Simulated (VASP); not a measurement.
# TaN (Fm-3m) in VASP: notebook

TaN is run at these levels: PBE+U; tasks: single point.

All numbers are computed with VASP 6.6.1; they aren't measurements. Logs are shortened: lines on timing, memory, paths and dates and some standing lists are left out, and cuts for length are marked.

### Step 1. The cell of the first run

It takes space group Fm-3m (No. 225, cubic). The conventional cell has a = 4.358 Å, b = 4.358 Å, c = 4.358 Å, α = 90.00°, β = 90.00°, γ = 90.00°. Within 2.9 Å of Ta (site symmetry m-3m) lie 6 N at 2.18 Å. N (site symmetry m-3m) has 6 Ta at 2.18 Å within 2.9 Å.

### Step 2. Single point, PBE+U, collinear spin

The input, INCAR:

```
SYSTEM = TaN
ALGO = Normal
EDIFF = 1E-6
ENCUT = 600
GGA = PE
GGA_COMPAT = .FALSE.
ISIF = 2
ISMEAR = 0
ISPIN = 2
LASPH = .TRUE.
LCHARG = .FALSE.
LDAU = .TRUE.
LDAUJ = 0 0
LDAUL = 2 -1
LDAUPRINT = 1
LDAUTYPE = 2
LDAUU = 4 0
LMAXMIX = 4
LORBIT = 11
LREAL = .FALSE.
LWAVE = .FALSE.
MAGMOM = 2 0
NBANDS = 19
NELM = 200
PREC = Accurate
SIGMA = 0.05
```

The input, KPOINTS:

```
k-points
0
G
  7 7 7
  0 0 0
```

The input, POSCAR:

```
TaN
1.0
    0.0000000000      2.1790013100      2.1790013100
    2.1790013100      0.0000000000      2.1790013100
    2.1790013100      2.1790013100      0.0000000000
Ta N
1 1
Direct
    0.5000000000      0.5000000000      0.5000000000
    0.0000000000      0.0000000000      0.0000000000
```

Potentials or basis: VASP PAW PBE potentials, release 64 (Ta_pv, N).

Started as:

```sh
cat potpaw_PBE.64/Ta_pv/POTCAR potpaw_PBE.64/N/POTCAR > POTCAR
mpirun -np 1 vasp_std > vasp.out
```

OUTCAR:

```text
SYSTEM = TaN
   EDIFF = 1E-6
   ENCUT = 600
   GGA = PE
   ISIF = 2
   ISMEAR = 0
   ISPIN = 2
   LASPH = .TRUE.
   LORBIT = 11
   LREAL = .FALSE.
   NELM = 200
   PREC = Accurate

 ion  position               nearest neighbor table
   1  0.500  0.500  0.500-   2 2.18   2 2.18   2 2.18   2 2.18   2 2.18   2 2.18
   2  0.000  0.000  0.000-   1 2.18   1 2.18   1 2.18   1 2.18   1 2.18   1 2.18

  LATTYP: Found a face centered cubic cell.
 ALAT       =     4.3580026200

  Lattice vectors:

 A1 = (   0.0000000000,   2.1790013100,   2.1790013100)
 A2 = (   2.1790013100,   0.0000000000,   2.1790013100)
 A3 = (   2.1790013100,   2.1790013100,   0.0000000000)

Analysis of symmetry for initial positions (statically):
=====================================================================
 Subroutine PRICEL returns:
 Original cell was already a primitive cell.

 Routine SETGRP: Setting up the symmetry group for a
 face centered cubic supercell.

 Subroutine GETGRP returns: Found 48 space group operations
 (whereof 48 operations were pure point group operations)
 out of a pool of 48 trial point group operations.

The static configuration has the point symmetry O_h .

Analysis of symmetry for dynamics (positions and initial velocities):
=====================================================================
 Subroutine PRICEL returns:
 Original cell was already a primitive cell.

 Routine SETGRP: Setting up the symmetry group for a
 face centered cubic supercell.

 Subroutine GETGRP returns: Found 48 space group operations
 (whereof 48 operations were pure point group operations)
 out of a pool of 48 trial point group operations.

The dynamic configuration has the point symmetry O_h .

Analysis of structural, dynamic, and magnetic symmetry:
=====================================================================
 Subroutine PRICEL returns:
 Original cell was already a primitive cell.

 Routine SETGRP: Setting up the symmetry group for a
 face centered cubic supercell.

 Subroutine GETGRP returns: Found 48 space group operations
 (whereof 48 operations were pure point group operations)
 out of a pool of 48 trial point group operations.

The overall configuration has the point symmetry O_h .

 Subroutine INISYM returns: Found 48 space group operations
 (whereof 48 operations are pure point group operations),
 and found     1 'primitive' translations

----------------------------------------------------------------------------------------

                                     Primitive cell

  volume of cell :      20.6920

  direct lattice vectors                    reciprocal lattice vectors
     0.000000000  2.179001310  2.179001310    -0.229462918  0.229462918  0.229462918
     2.179001310  0.000000000  2.179001310     0.229462918 -0.229462918  0.229462918
     2.179001310  2.179001310  0.000000000     0.229462918  0.229462918 -0.229462918

  length of vectors
     3.081573205  3.081573205  3.081573205     0.397441433  0.397441433  0.397441433

  position of ions in fractional coordinates (direct lattice)
     0.500000000  0.500000000  0.500000000
     0.000000000  0.000000000  0.000000000

  ion indices of the primitive-cell ions
   primitive index   ion index
                 1           1
                 2           2

----------------------------------------------------------------------------------------

 KPOINTS: k-points

Automatic generation of k-mesh.
 Grid dimensions read from file:
 generate k-points for:    7    7    7

 Generating k-lattice:

  Cartesian coordinates                     Fractional coordinates (reciprocal lattice)
    -0.032780417  0.032780417  0.032780417     0.142857143  0.000000000  0.000000000
     0.032780417 -0.032780417  0.032780417     0.000000000  0.142857143  0.000000000
     0.032780417  0.032780417 -0.032780417     0.000000000  0.000000000  0.142857143

  Length of vectors
     0.056777348  0.056777348  0.056777348

  Shift w.r.t. Gamma in fractional coordinates (k-lattice)
     0.000000000  0.000000000  0.000000000

 Subroutine IBZKPT returns following result:
 ===========================================

 Found     20 irreducible k-points:

 Following reciprocal coordinates:
            Coordinates               Weight
  0.000000  0.000000  0.000000      1.000000
  0.142857  0.000000  0.000000      8.000000
  0.285714  0.000000  0.000000      8.000000
  0.428571  0.000000  0.000000      8.000000
  0.142857  0.142857  0.000000      6.000000
  0.285714  0.142857  0.000000     24.000000
[... 12 lines left out ...]
 -0.428571  0.428571  0.142857     24.000000
 -0.285714  0.428571  0.142857     24.000000
   k-points           NKPTS =     20   k-points in BZ     NKDIM =     20   number of bands    NBANDS=     19
   number of dos      NEDOS =    301   number of ions     NIONS =      2
   total plane-waves  NPLWV =  21952
   dimension x,y,z NGX =    28 NGY =   28 NGZ =   28
   dimension x,y,z NGXF=    56 NGYF=   56 NGZF=   56
   ions per type =               1   1
   NGX,Y,Z   is equivalent  to a cutoff of  15.11, 15.11, 15.11 a.u.
   NGXF,Y,Z  is equivalent  to a cutoff of  30.21, 30.21, 30.21 a.u.
 SYSTEM =  TaN
   PREC   = accura    normal or accurate (medium, high low for compatibility)
   ISTART =      0    job   : 0-new  1-cont  2-samecut
   ICHARG =      2    charge: 1-file 2-atom 10-const
   ISPIN  =      2    spin polarized calculation?
   LNONCOLLINEAR =      F non collinear calculations
   LSORBIT =      F    spin-orbit coupling
   LASPH  =      T    aspherical Exc in radial PAW
   ENCUT  =  600.0 eV  44.10 Ry    6.64 a.u.   6.15  6.15  6.15*2*pi/ulx,y,z
   NELM   =    200;   NELMIN=  2; NELMDL= -5     # of ELM steps
   EDIFF  = 0.1E-05   stopping-criterion for ELM
   LREAL  =      F    real-space projection
   EDIFFG = 0.1E-04   stopping-criterion for IOM
   NSW    =      0    number of steps for IOM
   IBRION =     -1    ionic relax: 0-MD 1-quasi-New 2-CG
   NFREE  =      0    steps in history (QN), initial steepest desc. (CG)
   ISIF   =      2    stress and relaxation
   ISYM   =      2    0-nonsym 1-usesym 2-fastsym
   POTIM  = 0.5000    time-step for ionic-motion
   TEBEG  =    0.0;   TEEND  =   0.0 temperature during run
   PSTRESS=    0.0 pullay stress
   NELECT =      16.0000    total number of electrons
   NUPDOWN=      -1.0000    fix difference up-down
   EMIN   =  10.00;   EMAX   =-10.00  energy-range for DOS
   EFERMI =   0.00;   METHOD = LEGACY
   ISMEAR =     0;   SIGMA  =   0.05  broadening in eV -4-tet -1-fermi 0-gaus
   EFERMI_NEDOS =   21; number of points for ismear=-14 and -15
   IALGO  =     38    algorithm
   IMIX   =      4    mixing-type and parameters
     AMIX     =   0.40;   BMIX     =  1.00
     AMIX_MAG =   1.60;   BMIX_MAG =  1.00
  volume/ion in A,a.u.               =      10.35        69.82
  Fermi-wavevector in a.u.,A,eV,Ry     =   1.502614  2.839528 30.719885  2.257848
  Thomas-Fermi vector in A             =   2.613831
   LORBIT       =     11    0 simple, 1 ext, 2 COOP (PROOUT), +10 PAW based schemes
 LDA+U is selected, type is set to LDAUTYPE =  2
   angular momentum for each species LDAUL =     2   -1
   U (eV)           for each species LDAUU =   4.0  0.0
   J (eV)           for each species LDAUJ =   0.0  0.0
   GGA     = PE    functional components
   LHFCALC =     F    Hartree Fock is set to
   AEXX    =    0.0000 exact exchange contribution
   IVDW    =     0    specifies the selected vdW correction
   LEPSILON=     F    determine dielectric tensor
   LRPA    =     F    only Hartree local field effects (RPA)
 spin polarized calculation
 Gauss-broadening in eV      SIGMA  =   0.05
  energy-cutoff  :      600.00
  volume of cell :       20.69
 maximum number of plane-waves:       701
 NGX is ok and might be reduce to    28

 number of electron      16.0000001 magnetization      -0.0000371

atom =   1  type =  1  l = 2

 onsite density matrix

spin component  1

  0.2614 -0.0000  0.0000  0.0000 -0.0000
 -0.0000  0.2614 -0.0000 -0.0000  0.0000
  0.0000 -0.0000  0.2035 -0.0000  0.0000
  0.0000 -0.0000 -0.0000  0.2614  0.0000
 -0.0000  0.0000  0.0000  0.0000  0.2035

spin component  2

  0.2614 -0.0000  0.0000  0.0000 -0.0000
 -0.0000  0.2614 -0.0000 -0.0000  0.0000
  0.0000 -0.0000  0.2035 -0.0000  0.0000
  0.0000 -0.0000 -0.0000  0.2614  0.0000
 -0.0000  0.0000  0.0000  0.0000  0.2035

 occupancies and eigenvectors

  o =  0.2035  v =  0.0000  0.0000  0.0000  0.0000  0.0000  0.0000  0.0000 -1.0000 -0.0000  0.0047      0.0000  0.0000  0.0000  0.0000  0.0000  0.0000  0.0000  0.0000  0.0000  0.0000
  o =  0.2035  v =  0.0000  0.0000  0.0000  0.0000  0.0000  0.0000 -0.0000  0.0047 -0.0000  1.0000      0.0000  0.0000  0.0000  0.0000  0.0000  0.0000  0.0000  0.0000  0.0000  0.0000
  o =  0.2035  v =  0.0000 -0.0000 -1.0000  0.0000  0.0067  0.0000  0.0000  0.0000  0.0000  0.0000      0.0000  0.0000  0.0000  0.0000  0.0000  0.0000  0.0000  0.0000  0.0000  0.0000
  o =  0.2035  v =  0.0000 -0.0000  0.0067 -0.0000  1.0000  0.0000  0.0000  0.0000  0.0000  0.0000      0.0000  0.0000  0.0000  0.0000  0.0000  0.0000  0.0000  0.0000  0.0000  0.0000
  o =  0.2614  v =  0.0000  0.0000  0.0000  0.0000  0.0000  1.0000  0.0000  0.0000  0.0000  0.0000      0.0000  0.0000  0.0000  0.0000  0.0000  0.0000  0.0000  0.0000  0.0000  0.0000
  o =  0.2614  v =  0.0000  0.0000  0.0000  0.0000  0.0000  0.0000 -0.8038 -0.0000  0.5949 -0.0000      0.0000  0.0000  0.0000  0.0000  0.0000  0.0000  0.0000  0.0000  0.0000  0.0000
  o =  0.2614  v =  0.0000  0.0000  0.0000  0.0000  0.0000  0.0000  0.5949 -0.0000  0.8038  0.0000      0.0000  0.0000  0.0000  0.0000  0.0000  0.0000  0.0000  0.0000  0.0000  0.0000
  o =  0.2614  v =  1.0000  0.0000  0.0000  0.0000  0.0000  0.0000  0.0000  0.0000  0.0000  0.0000      0.0000  0.0000  0.0000  0.0000  0.0000  0.0000  0.0000  0.0000  0.0000  0.0000
  o =  0.2614  v =  0.0000  0.1513  0.0000  0.9885  0.0000  0.0000  0.0000  0.0000  0.0000  0.0000      0.0000  0.0000  0.0000  0.0000  0.0000  0.0000  0.0000  0.0000  0.0000  0.0000
  o =  0.2614  v =  0.0000 -0.9885  0.0000  0.1513 -0.0000  0.0000  0.0000  0.0000  0.0000  0.0000      0.0000  0.0000  0.0000  0.0000  0.0000  0.0000  0.0000  0.0000  0.0000  0.0000

 number of electron      16.0000001 magnetization       0.0000412

 Free energy of the ion-electron system (eV)
  ---------------------------------------------------
  ext. energy  EPLUGINS =         0.00000000
  ---------------------------------------------------
  free energy    TOTEN  =       -18.11887379 eV

  energy without entropy =      -18.11818022  energy(sigma->0) =      -18.11852700

 E-fermi :  10.4307     XC(G=0): -13.6060

 val. band max:       10.2537488130   @ k =  -0.2857   0.1429   0.0000
 cond. band min:      10.4716467139   @ k =   0.2857   0.0000   0.0000
 fundamental gap:      0.2178979009
 Fermi energy:        10.4306741044

 spin component 1

 k-point     1 :       0.0000    0.0000    0.0000
  band No.  band energies     occupation
      1     -26.2463      1.00000
      2     -26.2463      1.00000
      3     -26.2463      1.00000
      4      -9.0251      1.00000
      5       6.2417      1.00000
      6       6.2417      1.00000
[... 11 lines left out ...]
     18      34.9502      0.00000
     19      37.0227      0.00000
[... 400 lines left out ...]
      2     -26.7922      1.00000
      3     -26.5163      1.00000
      4      -6.8000      1.00000
      5       2.1721      1.00000
      6       3.1767      1.00000
[... 11 lines left out ...]
     18      30.1266      0.00000
     19      30.9566      0.00000
 Fermi energy:        10.4306741044

 spin component 2

 k-point     1 :       0.0000    0.0000    0.0000
  band No.  band energies     occupation
      1     -26.2463      1.00000
      2     -26.2463      1.00000
      3     -26.2463      1.00000
      4      -9.0251      1.00000
      5       6.2417      1.00000
      6       6.2417      1.00000
[... 11 lines left out ...]
     18      34.9503      0.00000
     19      37.0227      0.00000
[... 401 lines left out ...]
      3     -26.5163      1.00000
      4      -6.8000      1.00000
      5       2.1721      1.00000
      6       3.1767      1.00000
[... 11 lines left out ...]
     18      30.1266      0.00000
     19      30.9566      0.00000

------------------------ aborting loop because EDIFF is reached ----------------------------------------

  FORCE on cell =-STRESS in cart. coord.  units (eV):
  Direction    XX          YY          ZZ          XY          YZ          ZX
  --------------------------------------------------------------------------------------
  -------------------------------------------------------------------------------------
  Total        3.6520344      3.6520344      3.6520344     -0.0000000      0.0000000     -0.0000000
  in kB      282.7762750    282.7762750    282.7762750     -0.0000000      0.0000000     -0.0000000
  external PRESSURE =     282.7762750 kB  Pullay stress =       0.0000000 kB

 VOLUME and BASIS-vectors are now :
 -----------------------------------------------------------------------------
  energy-cutoff  :      600.00
  volume of cell :       20.69
      direct lattice vectors                 reciprocal lattice vectors
     0.000000000  2.179001310  2.179001310    -0.229462918  0.229462918  0.229462918
     2.179001310  0.000000000  2.179001310     0.229462918 -0.229462918  0.229462918
     2.179001310  2.179001310  0.000000000     0.229462918  0.229462918 -0.229462918

 POSITION                                       TOTAL-FORCE (eV/Angst)
 -----------------------------------------------------------------------------------
      2.17900      2.17900      2.17900         0.000000      0.000000     -0.000000
      0.00000      0.00000      0.00000        -0.000000     -0.000000      0.000000
 -----------------------------------------------------------------------------------
    total drift:                                0.000000      0.000000      0.000000

  FREE ENERGIE OF THE ION-ELECTRON SYSTEM (eV)
  ---------------------------------------------------
  free  energy   TOTEN  =       -18.1188737856 eV

  energy  without entropy=      -18.1181802232  energy(sigma->0) =      -18.11852700

 total charge

# of ion       s       p       d       tot
------------------------------------------
    1        0.295   6.251   2.333   8.879
    2        1.229   2.587   0.000   3.815
--------------------------------------------------
tot          1.524   8.837   2.333  12.694

 magnetization (x)

# of ion       s       p       d       tot
------------------------------------------
    1        0.000   0.000   0.000   0.000
    2       -0.000  -0.000   0.000  -0.000
--------------------------------------------------
tot         -0.000  -0.000   0.000   0.000
```

It took 28 s on 1 thread of Intel Xeon 8481C, shared host; peak memory 0.18 GiB.

Results:

```yaml
Free_energy: -18.1189 eV
Pressure: 28.3 GPa
Band_gap_on_the_k_mesh: zero (filled and empty bands overlap)
Net_moment: 0.00 μB per cell
Valence_electrons_inside_the_program's_atomic_spheres: Ta 8.88; N 3.81
```

Levels at points of the mesh, in eV from the Fermi level:
Spin up:
```csv
k point,band 5,band 6,band 7,band 8,band 9,band 10,band 11,band 12
"(0.00, 0.00, 0.00)",-4.19,-4.19,-4.19,-2.19,-2.19,-2.19,0.32,0.32
```
Spin down:
| k point | band 4 | band 5 | band 6 | band 7 | band 8 | band 9 | band 10 | band 11 | band 12 | band 13 |
| --- | --- | --- | --- | --- | --- | --- | --- | --- | --- | --- |
| (0.00, 0.00, 0.00) | -19.46 | -4.19 | -4.19 | -4.19 | -2.19 | -2.19 | -2.19 | 0.32 | 0.32 | 1.30 |

Eigenvalues of the final occupation matrices:
| site | spin | trace | eigenvalues |
| --- | --- | --- | --- |
| site 1 d | 1 | 1.19 | 0.20 0.20 0.26 0.26 0.26 |
| site 1 d | 2 | 1.19 | 0.20 0.20 0.26 0.26 0.26 |

Caveat: the cell stands under pressure; spin-orbit coupling is left out, which moves the levels of the heavy elements.

(Part 1 of 2 ends here.)

The gap in the log of VASP goes by the Fermi energy; the results here count the filled bands.